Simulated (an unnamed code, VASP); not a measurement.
# Two plane-wave programs on MoRu2

```xyz
6
Lattice="2.7690 0.0000 0.0000 -1.3845 2.3980 0.0000 0.0000 0.0000 13.4727" Properties=species:S:1:pos:R:3 pbc="T T T"
Mo    1.3845    0.7993    3.3682
Mo    0.0000    1.5987   10.1046
Ru    1.3845    0.7993   12.3500
Ru    1.3845    0.7993    7.8591
Ru    0.0000    1.5987    1.1227
Ru    0.0000    1.5987    5.6136
```

Alike in both runs: task relaxation of cell and atoms; functional PBE; k mesh 6 × 6 × 2; occupations gaussian, width 0.1 eV; no spin polarisation.

|  | VASP | unnamed code |
| --- | --- | --- |
| version | VASP 6.6.1 | unnamed code |
| potentials or method | VASP PAW PBE potentials, release 64 (Mo_sv, Ru_pv) | scalar-relativistic, plane waves, PAW |
| plane-wave cutoff (eV) | 600 | 420 |
| valence electrons in the cell | 84 | 92 |

The unnamed code gave:

| Item | Value |
| --- | --- |
| gap on the k mesh at the Fermi level, each at its own relaxed structure (eV) | none |
| relaxed volume (Å³/atom) | 14.45 |
| relaxed length of the cell vector where the two differ most in proportion (Å) | 13.183 |

Question: Estimate VASP's values.

Answer: gap on the k mesh at the Fermi level, each at its own relaxed structure (eV): none; relaxed volume (Å³/atom): 14.45; relaxed length of the cell vector where the two differ most in proportion (Å): 13.174.

A gap of «none» marks a metal or a gap that the smearing closes. VASP's potentials hold 84 valence electrons a cell and the unnamed code's 92, so a difference there can come from the potentials and not from the codes.

The k mesh is coarse, so the values compare programs but aren't converged.

Cost of the runs:

|  | VASP | unnamed code |
| --- | --- | --- |
| wall time | not given | 13 s |
| run on | 1 core | 1 thread |
| processor | Intel Xeon 6975P-C (Granite Rapids) | AMD EPYC 7R13 (Zen 3) |
| launch command | `mpirun -np 1 vasp_std > vasp.out` | `dft run input.yaml --threads 1 --pin off --max-ram 2560MiB --backend cpu --events-out ev --progress --plain --runs-dir out` |

Each run was timed once on a host shared with other jobs, which can slow it. The unnamed code's time covers its whole relaxation, of 5 steps. The unnamed code was a development build.
